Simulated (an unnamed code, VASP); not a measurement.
**Mg3Cd5O8: VASP beside the unnamed code**

```
Mg Cd O
1.0
    -4.51825    4.51825    0.00000
    -4.51825    0.00000    4.51825
     0.00000    4.51825    4.51825
Mg Cd O
3 5 8
Cartesian
  0.0000 0.0000 0.0000
  -2.2591 2.2591 0.0000
  -2.2591 0.0000 2.2591
  0.0000 2.2591 2.2591
  -4.5183 2.2591 2.2591
  -2.2591 4.5183 2.2591
  -2.2591 2.2591 4.5183
  -4.5183 4.5183 4.5183
  -6.7774 6.7774 6.7774
  -4.5183 4.5183 6.7774
  -4.5183 6.7774 4.5183
  -6.7774 4.5183 4.5183
  -2.2591 4.5183 4.5183
  -4.5183 2.2591 4.5183
  -4.5183 4.5183 2.2591
  -2.2591 2.2591 2.2591
```

Alike in both runs: task single point; functional PBEsol; k mesh 4 × 4 × 4; occupations gaussian, width 0.1 eV; no spin polarisation.

```csv
,VASP,unnamed code
version,VASP 6.6.1,unnamed code
potentials or method,"VASP PAW PBE potentials, release 64 (Mg, Cd, O)","scalar-relativistic, plane waves, PAW"
plane-wave cutoff (eV),600,420
valence electrons in the cell,114,178
```

```tsv
	VASP	unnamed code	unnamed code less VASP
gap on the k mesh at the Fermi level (eV)	0.29	0.31	+0.017
least direct gap on the mesh (eV)	0.29	0.31	+0.017
pressure (GPa)	6.5	5.2	-1.23
traceless stress, the component that is largest in VASP (GPa)	-0.23	-0.22	+0.013
rms of the force components (eV/Å)	0.773	0.720	-0.0532
```

VASP's potentials were made for PBE, not for PBEsol. Atom by atom the forces differ by 0.053 eV/Å (rms over components). VASP's potentials hold 114 valence electrons a cell and the unnamed code's 178, so a difference there can come from the potentials and not from the codes.

Run times:

|  | VASP | unnamed code |
| --- | --- | --- |
| wall time | not given | 1.9 s |
| run on | 1 core | 4 threads |
| processor | virtual AMD Turin | Intel Xeon 6975P-C (Granite Rapids) |
| launch command | `mpirun -np 1 vasp_std > vasp.out` | `dft run input.yaml --threads 4 --pin off --max-ram 10240MiB --backend cpu --events-out ev --progress --plain --runs-dir out` |

Each run was timed once on a host shared with other jobs, which can slow it. A time includes anything else that the run computed. The unnamed code was a development build. These times show the scale of the cost.
